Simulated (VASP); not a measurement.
A run of VASP 6.6.1 is set up as follows.

File INCAR:

```
SYSTEM = Ni
PREC     = Accurate       ! precision mode
ENCUT    = 600            ! plane-wave cutoff, eV
EDIFF    = 1E-6           ! SCF threshold, eV
ISMEAR   = 1              ! smearing method
SIGMA    = 0.1            ! smearing width, eV
LREAL    = .False.        ! projectors in reciprocal space
LASPH    = .True.         ! aspherical terms in the spheres
NELM     = 120            ! most SCF steps
ALGO     = Normal         ! electronic algorithm
ISIF     = 2              ! what is computed and relaxed
LWAVE    = .False.        ! write WAVECAR
LCHARG   = .False.        ! write CHGCAR
GGA      = PE             ! functional
NBANDS   = 11             ! bands
GGA_COMPAT= .False.
```

The input KPOINTS:

```
Automatic mesh
0
Gamma
  19 19 19
  0 0 0
```

File POSCAR:

```
Ni
1.0
    0.0000000000      1.7557348615      1.7557348615
    1.7557348615      0.0000000000      1.7557348615
    1.7557348615      1.7557348615      0.0000000000
Ni
1
Direct
    0.0000000000      0.0000000000      0.0000000000
```

Potentials or basis: VASP PAW PBE potentials, release 64 (Ni).

Launch:

```sh
$ cat potpaw_PBE.64/Ni/POTCAR > POTCAR
$ mpirun -np 1 vasp_std > vasp.out
```

(1) Predict the pressure.

(2) Estimate the band gap on the k mesh.

## Answers

(1) -0.1 GPa.

(2) zero (band 5 reaches 9.41 eV, above the bottom of band 6 at 8.46 eV).

Caveat: the run has no spin polarisation.

Cost: the PBE single point behind this took 25 s on one MPI rank of Intel Xeon Platinum 8488C (Sapphire Rapids). The host was shared, so the time is rough.
